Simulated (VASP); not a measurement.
# AlCu3 (Pm-3m) in VASP: further runs, part 2 of 2

VASP 6.6.1. Earlier steps stand in the parts before.

## 4. Relaxation of cell and atoms, PBEsol

This run uses another cell than the first one, of 23.50 Å³/atom.

INCAR

```
ALGO = Normal
EDIFF = 1E-7
EDIFFG = -0.03
ENCUT = 600
GGA = PS
GGA_COMPAT = False
IBRION = 2
ISIF = 3
ISMEAR = 0
LASPH = True
LCHARG = False
LREAL = False
LWAVE = False
NELM = 120
NELMIN = 4
NSW = 60
PREC = Accurate
SIGMA = 0.05
```

KPOINTS

```
k-points
0
Gamma
  5 5 5
```

POSCAR

```
AlCu3
1.0
    4.5470125722      0.0000000000      0.0000000000
    0.0000000000      4.5470125722      0.0000000000
    0.0000000000      0.0000000000      4.5470125722
Al Cu
1 3
Direct
    0.0000000000      0.0000000000      0.0000000000
    0.5000000000      0.0000000000      0.0000000000
    0.0000000000      0.0000000000      0.5000000000
    0.0000000000      0.5000000000      0.0000000000
```

Potentials or basis: VASP PAW PBE potentials, release 64 (Al, Cu).

Command:

```console
$ cat potpaw_PBE.64/Al/POTCAR potpaw_PBE.64/Cu/POTCAR > POTCAR
$ mpirun -np 1 vasp_std > vasp.out
```

OUTCAR:

```text
EDIFF = 1E-7
   EDIFFG = -0.03
   ENCUT = 600
   GGA = PS
   IBRION = 2
   ISIF = 3
   ISMEAR = 0
   LASPH = True
   LREAL = False
   NELM = 120
   NELMIN = 4
   NSW = 60
   PREC = Accurate

 ion  position               nearest neighbor table
   1  0.000  0.000  0.000-   2 2.27   3 2.27   4 2.27   3 2.27   4 2.27   2 2.27
   2  0.500  0.000  0.000-   1 2.27   1 2.27
   3  0.000  0.000  0.500-   1 2.27   1 2.27
   4  0.000  0.500  0.000-   1 2.27   1 2.27

  LATTYP: Found a simple cubic cell.
 ALAT       =     4.5470125722

  Lattice vectors:

 A1 = (   4.5470125722,   0.0000000000,   0.0000000000)
 A2 = (   0.0000000000,   4.5470125722,   0.0000000000)
 A3 = (   0.0000000000,   0.0000000000,   4.5470125722)

Analysis of symmetry for initial positions (statically):
=====================================================================
 Subroutine PRICEL returns:
 Original cell was already a primitive cell.

 Routine SETGRP: Setting up the symmetry group for a
 simple cubic supercell.

 Subroutine GETGRP returns: Found 48 space group operations
 (whereof 48 operations were pure point group operations)
 out of a pool of 48 trial point group operations.

The static configuration has the point symmetry O_h .

Analysis of symmetry for dynamics (positions and initial velocities):
=====================================================================
 Subroutine PRICEL returns:
 Original cell was already a primitive cell.

 Routine SETGRP: Setting up the symmetry group for a
 simple cubic supercell.

 Subroutine GETGRP returns: Found 48 space group operations
 (whereof 48 operations were pure point group operations)
 out of a pool of 48 trial point group operations.

The dynamic configuration has the point symmetry O_h .

[... 160 lines left out ...]
      2.27351      0.00000      0.00000         0.000000      0.000000      0.000000
      0.00000      0.00000      2.27351         0.000000      0.000000      0.000000
      0.00000      2.27351      0.00000         0.000000      0.000000      0.000000
 -----------------------------------------------------------------------------------
    total drift:                                0.000000      0.000000     -0.000000

  FREE ENERGIE OF THE ION-ELECTRON SYSTEM (eV)
  ---------------------------------------------------
  free  energy   TOTEN  =       -12.2641777514 eV

  energy  without entropy=      -12.2601155813  energy(sigma->0) =      -12.26214667

--------------------------------------- Ionic step        2  -------------------------------------------

 number of electron      35.9999971 magnetization

 Free energy of the ion-electron system (eV)
  ---------------------------------------------------
  ext. energy  EPLUGINS =         0.00000000
  ---------------------------------------------------
  free energy    TOTEN  =       -12.26454357 eV

  energy without entropy =      -12.26046938  energy(sigma->0) =      -12.26250648

 E-fermi :   1.5567     XC(G=0):  -8.7391

 val. band max:        1.5256448619   @ k =   0.4000   0.2000   0.2000
 cond. band min:       1.7197206227   @ k =   0.4000   0.2000   0.2000
 fundamental gap:      0.1940757608
 Fermi energy:         1.5566859262

 k-point     1 :       0.0000    0.0000    0.0000
  band No.  band energies     occupation
      1      -5.8498      2.00000
      2      -1.2449      2.00000
      3      -1.2220      2.00000
      4      -1.2220      2.00000
      5      -1.2220      2.00000
      6      -0.8502      2.00000
[... 239 lines left out ...]
     21       3.5195      0.00000
     22       3.7454      0.00000

------------------------ aborting loop because EDIFF is reached ----------------------------------------

  FORCE on cell =-STRESS in cart. coord.  units (eV):
  Direction    XX          YY          ZZ          XY          YZ          ZX
  --------------------------------------------------------------------------------------
  -------------------------------------------------------------------------------------
  Total        0.0065033      0.0065033      0.0065033      0.0000000      0.0000000      0.0000000
  in kB        0.1102609      0.1102609      0.1102609      0.0000000      0.0000000      0.0000000
  external PRESSURE =       0.1102609 kB  Pullay stress =       0.0000000 kB

 VOLUME and BASIS-vectors are now :
 -----------------------------------------------------------------------------
  energy-cutoff  :      600.00
  volume of cell :       94.50
      direct lattice vectors                 reciprocal lattice vectors
     4.554852793 -0.000000000  0.000000000     0.219546063  0.000000000  0.000000000
    -0.000000000  4.554852793 -0.000000000     0.000000000  0.219546063  0.000000000
    -0.000000000 -0.000000000  4.554852793    -0.000000000  0.000000000  0.219546063

 POSITION                                       TOTAL-FORCE (eV/Angst)
 -----------------------------------------------------------------------------------
      0.00000      0.00000      0.00000         0.000000      0.000000      0.000000
      2.27743     -0.00000      0.00000         0.000000      0.000000      0.000000
     -0.00000     -0.00000      2.27743        -0.000000     -0.000000      0.000000
     -0.00000      2.27743     -0.00000        -0.000000      0.000000      0.000000
 -----------------------------------------------------------------------------------
    total drift:                                0.000000      0.000000     -0.000000

  FREE ENERGIE OF THE ION-ELECTRON SYSTEM (eV)
  ---------------------------------------------------
  free  energy   TOTEN  =       -12.2645435748 eV

  energy  without entropy=      -12.2604693791  energy(sigma->0) =      -12.26250648

 reached required accuracy - stopping structural energy minimisation
```

It took 32 s on 1 thread of Intel Xeon 8481C, shared host; peak memory 0.22 GiB.

What came out:

```yaml
Free_energy: -12.2645 eV
Relaxed_volume: 23.62 Å³/atom
Relaxed_cell: a = 4.555 Å, b = 4.555 Å, c = 4.555 Å, α = 90.00°, β = 90.00°, γ = 90.00°
Space_group_after_relaxing_to_0.1_Å: Pm-3m (No. 221)
Energy_gained_by_relaxing: 0.1 meV/atom
Ionic_steps: 2
Pressure_after_relaxing: 0.0 GPa
Band_gap_on_the_k_mesh: zero (bands 18 and 19 overlap by 1.40 eV)
```

The path:
```tsv
step	energy change (eV)	largest force (eV/Å)	pressure (GPa)	volume (Å³)
1	0.0000	0.0000	0.24	94.01
2	-0.0004	0.0000	0.01	94.50
```

Final structure:
```
Al Cu
1.0
     4.55485    0.00000    0.00000
     0.00000    4.55485    0.00000
     0.00000    0.00000    4.55485
Al Cu
1 3
Direct
  0.00000 0.00000 0.00000
  0.50000 0.00000 0.00000
  0.00000 0.00000 0.50000
  0.00000 0.50000 0.00000
```

Caveat: the PAW data sets were made with another functional, which shifts forces and pressure a little.

## 5. Summary

```tsv
task	cell	k mesh	gap on the mesh (eV)	pressure (GPa)
single point	a = 3.631 Å, 4 atoms, atomic positions A	6 × 6 × 6	none	0.6
single point	a = 4.547 Å, 4 atoms, atomic positions B	5 × 5 × 5	none	-0.1
relaxation of cell and atoms	relaxed from a = 4.547 Å, 4 atoms, atomic positions B	5 × 5 × 5	none	0.0
```

Alike in all rows: level PBEsol; potentials or basis VASP PAW PBE potentials, release 64 (Al, Cu); no spin polarisation; cutoff (eV) 600; smearing gaussian 0.05 eV.

Caveats: the PAW data sets were made with another functional, which shifts forces and pressure a little.

Total energies depend on the potentials used, so only differences within one code and one set of settings carry meaning.

The gap in the log of VASP goes by the Fermi energy; the results here count the filled bands.